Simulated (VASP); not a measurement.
# Ga2Ge2O3 (P4/mmm) in VASP: single point with PBE

Aim: the single point of Ga2Ge2O3 with PBE.

All numbers are computed with VASP 6.6.1; they aren't measurements. Logs are shortened: lines on timing, memory, paths and dates and some standing lists are left out, and cuts for length are marked.

### Step 1. The cell of the first run

Symmetry: P4/mmm, No. 123, tetragonal system. The conventional cell has a = 4.240 Å, b = 4.240 Å, c = 6.890 Å, α = 90.00°, β = 90.00°, γ = 90.00°. Ga (site symmetry 4mm) has 1 O at 1.78 Å within 2.4 Å. Ge (site symmetry mmm) has 4 Ga at 2.70 Å and 4 Ge at 3.00 Å and 2 O at 3.45 Å within 3.6 Å. Within 2.8 Å of O (site symmetry mmm) lie 2 O at 2.12 Å and 4 Ga at 2.77 Å. O (site symmetry 4/mmm) has 2 Ga at 1.78 Å and 4 O at 2.12 Å within 2.4 Å.

The cell was generated, and may not be a known phase.

### Step 2. Single point, PBE

INCAR reads:

```
  ALGO = Normal
  EDIFF = 1E-6
  ENCUT = 600
  GGA = PE
  GGA_COMPAT = False
  ISIF = 2
  ISMEAR = 0
  LASPH = True
  LCHARG = True
  LELF = True
  LREAL = False
  LVHAR = True
  LWAVE = False
  NBANDS = 45
  NELM = 120
  PREC = Accurate
  SIGMA = 0.15
```

KPOINTS reads:

```
k-points
0
Gamma
  3 3 2
```

POSCAR reads:

```
Ga2Ge2O3
1.0
    4.2403839693      0.0000000000      0.0000000000
    0.0000000000      4.2403839693      0.0000000000
    0.0000000000      0.0000000000      6.8901409992
Ga Ge O
2 2 3
Direct
    0.5000000000      0.5000000000      0.7421488911
    0.5000000000      0.5000000000      0.2578511089
    0.5000000000      0.0000000000      0.5000000000
    0.0000000000      0.5000000000      0.5000000000
    0.5000000000      0.0000000000      0.0000000000
    0.0000000000      0.5000000000      0.0000000000
    0.5000000000      0.5000000000      0.0000000000
```

Potentials or basis: VASP PAW PBE potentials, release 64 (Ga_d, Ge_d, O).

Launch:

```bash
> cat potpaw_PBE.64/Ga_d/POTCAR potpaw_PBE.64/Ge_d/POTCAR potpaw_PBE.64/O/POTCAR > POTCAR
> mpirun -np 1 vasp_std > vasp.out
```

OUTCAR:

```text
EDIFF = 1E-6
   ENCUT = 600
   GGA = PE
   ISIF = 2
   ISMEAR = 0
   LASPH = True
   LREAL = False
   NELM = 120
   PREC = Accurate

 ion  position               nearest neighbor table
   1  0.500  0.500  0.742-   7 1.78   4 2.70   3 2.70   3 2.70   4 2.70
   2  0.500  0.500  0.258-   7 1.78   4 2.70   3 2.70   3 2.70   4 2.70
   3  0.500  0.000  0.500-   1 2.70   2 2.70   1 2.70   2 2.70
   4  0.000  0.500  0.500-   1 2.70   2 2.70   1 2.70   2 2.70
   5  0.500  0.000  0.000-
   6  0.000  0.500  0.000-
   7  0.500  0.500  0.000-   1 1.78   2 1.78

  LATTYP: Found a simple tetragonal cell.
 ALAT       =     4.2403839693
 C/A-ratio  =     1.6248861068

  Lattice vectors:

 A1 = (   4.2403839693,   0.0000000000,   0.0000000000)
 A2 = (   0.0000000000,   4.2403839693,   0.0000000000)
 A3 = (   0.0000000000,   0.0000000000,   6.8901409992)

Analysis of symmetry for initial positions (statically):
=====================================================================
 Subroutine PRICEL returns:
 Original cell was already a primitive cell.

 Routine SETGRP: Setting up the symmetry group for a
 simple tetragonal supercell.

 Subroutine GETGRP returns: Found 16 space group operations
 (whereof 16 operations were pure point group operations)
 out of a pool of 16 trial point group operations.

The static configuration has the point symmetry D_4h.

Analysis of symmetry for dynamics (positions and initial velocities):
=====================================================================
 Subroutine PRICEL returns:
 Original cell was already a primitive cell.

 Routine SETGRP: Setting up the symmetry group for a
 simple tetragonal supercell.

 Subroutine GETGRP returns: Found 16 space group operations
 (whereof 16 operations were pure point group operations)
 out of a pool of 16 trial point group operations.

The dynamic configuration has the point symmetry D_4h.

 Subroutine INISYM returns: Found 16 space group operations
 (whereof 16 operations are pure point group operations),
 and found     1 'primitive' translations

----------------------------------------------------------------------------------------

                                     Primitive cell

  volume of cell :     123.8906

  direct lattice vectors                    reciprocal lattice vectors
     4.240383969  0.000000000  0.000000000     0.235827700  0.000000000  0.000000000
     0.000000000  4.240383969  0.000000000     0.000000000  0.235827700  0.000000000
     0.000000000  0.000000000  6.890140999     0.000000000  0.000000000  0.145134911

  length of vectors
     4.240383969  4.240383969  6.890140999     0.235827700  0.235827700  0.145134911

  position of ions in fractional coordinates (direct lattice)
     0.500000000  0.500000000  0.742148891
     0.500000000  0.500000000  0.257851109
     0.500000000  0.000000000  0.500000000
     0.000000000  0.500000000  0.500000000
     0.500000000  0.000000000  0.000000000
     0.000000000  0.500000000  0.000000000
     0.500000000  0.500000000  0.000000000

  ion indices of the primitive-cell ions
   primitive index   ion index
                 1           1
                 2           2
                 3           3
                 4           4
                 5           5
                 6           6
                 7           7

----------------------------------------------------------------------------------------

 KPOINTS: k-points

Automatic generation of k-mesh.
 Grid dimensions read from file:
 generate k-points for:    3    3    2

 Generating k-lattice:

  Cartesian coordinates                     Fractional coordinates (reciprocal lattice)
     0.078609233  0.000000000  0.000000000     0.333333333  0.000000000  0.000000000
     0.000000000  0.078609233  0.000000000     0.000000000  0.333333333  0.000000000
     0.000000000  0.000000000  0.072567455     0.000000000  0.000000000  0.500000000

  Length of vectors
     0.078609233  0.078609233  0.072567455

  Shift w.r.t. Gamma in fractional coordinates (k-lattice)
     0.000000000  0.000000000  0.000000000

 Subroutine IBZKPT returns following result:
 ===========================================

 Found      6 irreducible k-points:

 Following reciprocal coordinates:
            Coordinates               Weight
  0.000000  0.000000  0.000000      1.000000
  0.333333  0.000000  0.000000      4.000000
  0.333333  0.333333  0.000000      4.000000
  0.000000  0.000000  0.500000      1.000000
  0.333333  0.000000  0.500000      4.000000
  0.333333  0.333333  0.500000      4.000000
   k-points           NKPTS =      6   k-points in BZ     NKDIM =      6   number of bands    NBANDS=     45
   number of dos      NEDOS =    301   number of ions     NIONS =      7
   total plane-waves  NPLWV =  72576
   dimension x,y,z NGX =    36 NGY =   36 NGZ =   56
   dimension x,y,z NGXF=    72 NGYF=   72 NGZF=  112
   ions per type =               2   2   3
   NGX,Y,Z   is equivalent  to a cutoff of  14.11, 14.11, 13.51 a.u.
   NGXF,Y,Z  is equivalent  to a cutoff of  28.23, 28.23, 27.02 a.u.
 SYSTEM =  unknown system
   PREC   = accura    normal or accurate (medium, high low for compatibility)
   ISTART =      0    job   : 0-new  1-cont  2-samecut
   ICHARG =      2    charge: 1-file 2-atom 10-const
   ISPIN  =      1    spin polarized calculation?
   LNONCOLLINEAR =      F non collinear calculations
   LSORBIT =      F    spin-orbit coupling
   LASPH  =      T    aspherical Exc in radial PAW
   ENCUT  =  600.0 eV  44.10 Ry    6.64 a.u.   8.47  8.47 13.76*2*pi/ulx,y,z
   NELM   =    120;   NELMIN=  2; NELMDL= -5     # of ELM steps
   EDIFF  = 0.1E-05   stopping-criterion for ELM
   LREAL  =      F    real-space projection
[... 7 lines left out ...]
   TEBEG  =    0.0;   TEEND  =   0.0 temperature during run
   PSTRESS=    0.0 pullay stress
   NELECT =      72.0000    total number of electrons
   NUPDOWN=      -1.0000    fix difference up-down
   EMIN   =  10.00;   EMAX   =-10.00  energy-range for DOS
   EFERMI =   0.00;   METHOD = LEGACY
   ISMEAR =     0;   SIGMA  =   0.15  broadening in eV -4-tet -1-fermi 0-gaus
   EFERMI_NEDOS =   21; number of points for ismear=-14 and -15
   IALGO  =     38    algorithm
   IMIX   =      4    mixing-type and parameters
     AMIX     =   0.40;   BMIX     =  1.00
     AMIX_MAG =   1.60;   BMIX_MAG =  1.00
  volume/ion in A,a.u.               =      17.70       119.44
  Fermi-wavevector in a.u.,A,eV,Ry     =   1.366174  2.581695 25.394359  1.866433
  Thomas-Fermi vector in A             =   2.492338
   LORBIT       =      0    0 simple, 1 ext, 2 COOP (PROOUT), +10 PAW based schemes
   GGA     = PE    functional components
   LHFCALC =     F    Hartree Fock is set to
   AEXX    =    0.0000 exact exchange contribution
   IVDW    =     0    specifies the selected vdW correction
   LEPSILON=     F    determine dielectric tensor
   LRPA    =     F    only Hartree local field effects (RPA)
 non-spin polarized calculation
 Gauss-broadening in eV      SIGMA  =   0.15
  energy-cutoff  :      600.00
  volume of cell :      123.89
 maximum number of plane-waves:      4167
 NGX is ok and might be reduce to    36

 number of electron      71.9999989 magnetization

 Free energy of the ion-electron system (eV)
  ---------------------------------------------------
  ext. energy  EPLUGINS =         0.00000000
  ---------------------------------------------------
  free energy    TOTEN  =       -25.96876841 eV

  energy without entropy =      -25.86778313  energy(sigma->0) =      -25.91827577

 E-fermi :   2.5204     XC(G=0):  -9.7658

 val. band max:        2.5145427143   @ k =   0.3333   0.3333   0.5000
 cond. band min:       2.5414418196   @ k =   0.3333   0.0000   0.5000
 fundamental gap:      0.0268991053
 Fermi energy:         2.5203565657

 k-point     1 :       0.0000    0.0000    0.0000
  band No.  band energies     occupation
      1     -21.9919      2.00000
      2     -21.9678      2.00000
      3     -21.9335      2.00000
      4     -21.9335      2.00000
      5     -21.9299      2.00000
      6     -21.9094      2.00000
[... 37 lines left out ...]
     44       7.2084      0.00000
     45       8.1716      0.00000

 k-point     2 :       0.3333    0.0000    0.0000
  band No.  band energies     occupation
      1     -21.9593      2.00000
      2     -21.9513      2.00000
      3     -21.9271      2.00000
      4     -21.9264      2.00000
      5     -21.9222      2.00000
      6     -21.9147      2.00000
[... 37 lines left out ...]
     44       7.8879      0.00000
     45       8.6695      0.00000

 k-point     3 :       0.3333    0.3333    0.0000
  band No.  band energies     occupation
      1     -21.9615      2.00000
      2     -21.9382      2.00000
      3     -21.9380      2.00000
      4     -21.9369      2.00000
      5     -21.9296      2.00000
      6     -21.9183      2.00000
[... 37 lines left out ...]
     44       8.5867      0.00000
     45       9.3230      0.00000

 k-point     4 :       0.0000    0.0000    0.5000
  band No.  band energies     occupation
      1     -21.9919      2.00000
      2     -21.9677      2.00000
      3     -21.9335      2.00000
      4     -21.9335      2.00000
      5     -21.9299      2.00000
      6     -21.9094      2.00000
[... 37 lines left out ...]
     44       7.1538      0.00000
     45       7.4461      0.00000

 k-point     5 :       0.3333    0.0000    0.5000
  band No.  band energies     occupation
      1     -21.9593      2.00000
      2     -21.9513      2.00000
      3     -21.9271      2.00000
      4     -21.9264      2.00000
      5     -21.9222      2.00000
      6     -21.9146      2.00000
[... 37 lines left out ...]
     44       8.3458      0.00000
     45       9.1371      0.00000

 k-point     6 :       0.3333    0.3333    0.5000
  band No.  band energies     occupation
      1     -21.9615      2.00000
      2     -21.9382      2.00000
      3     -21.9380      2.00000
      4     -21.9369      2.00000
      5     -21.9296      2.00000
      6     -21.9183      2.00000
[... 37 lines left out ...]
     44       8.8031      0.00000
     45       9.5640      0.00000

------------------------ aborting loop because EDIFF is reached ----------------------------------------

  FORCE on cell =-STRESS in cart. coord.  units (eV):
  Direction    XX          YY          ZZ          XY          YZ          ZX
  --------------------------------------------------------------------------------------
  -------------------------------------------------------------------------------------
  Total       -0.0542999     -0.0542999      0.5246598      0.0000000      0.0000000     -0.0000000
  in kB       -0.7022166     -0.7022166      6.7850011      0.0000000      0.0000000     -0.0000000
  external PRESSURE =       1.7935226 kB  Pullay stress =       0.0000000 kB

 VOLUME and BASIS-vectors are now :
 -----------------------------------------------------------------------------
  energy-cutoff  :      600.00
  volume of cell :      123.89
      direct lattice vectors                 reciprocal lattice vectors
     4.240383969  0.000000000  0.000000000     0.235827700  0.000000000  0.000000000
     0.000000000  4.240383969  0.000000000     0.000000000  0.235827700  0.000000000
     0.000000000  0.000000000  6.890140999     0.000000000  0.000000000  0.145134911

 POSITION                                       TOTAL-FORCE (eV/Angst)
 -----------------------------------------------------------------------------------
      2.12019      2.12019      5.11351         0.000000      0.000000     -0.020935
      2.12019      2.12019      1.77663        -0.000000     -0.000000      0.020935
      2.12019      0.00000      3.44507        -0.000000     -0.000000      0.000000
      0.00000      2.12019      3.44507        -0.000000     -0.000000      0.000000
      2.12019      0.00000      0.00000        -0.000000     -0.000000      0.000000
      0.00000      2.12019      0.00000        -0.000000     -0.000000      0.000000
      2.12019      2.12019      0.00000        -0.000000     -0.000000      0.000000
 -----------------------------------------------------------------------------------
    total drift:                                0.000000      0.000000      0.000000

  FREE ENERGIE OF THE ION-ELECTRON SYSTEM (eV)
  ---------------------------------------------------
  free  energy   TOTEN  =       -25.9687684069 eV

  energy  without entropy=      -25.8677831320  energy(sigma->0) =      -25.91827577
```

Run time: 59 s. Hardware: 1 thread of Intel Xeon (Emerald Rapids), shared host; peak memory 0.27 GiB.

What came out:

- Free energy: -25.9688 eV
- Pressure: 0.2 GPa
- Largest force: 0.021 eV/Å
- Band gap on the k mesh: zero (bands 36 and 37 overlap by 0.27 eV)

Forces in eV/Å, atoms in the order of the input:
```
Ga   0.000  0.000 -0.021
Ga   0.000  0.000  0.021
Ge   0.000  0.000  0.000
Ge   0.000  0.000  0.000
O    0.000  0.000  0.000
O    0.000  0.000  0.000
O    0.000  0.000  0.000
```

Stress tensor (GPa, compression positive):
```
-0.07  0.00  0.00
 0.00 -0.07  0.00
 0.00  0.00  0.68
```

Caveat: the k points lie up to 0.49 Å⁻¹ apart.

The gap in the log of VASP goes by the Fermi energy; the results here count the filled bands.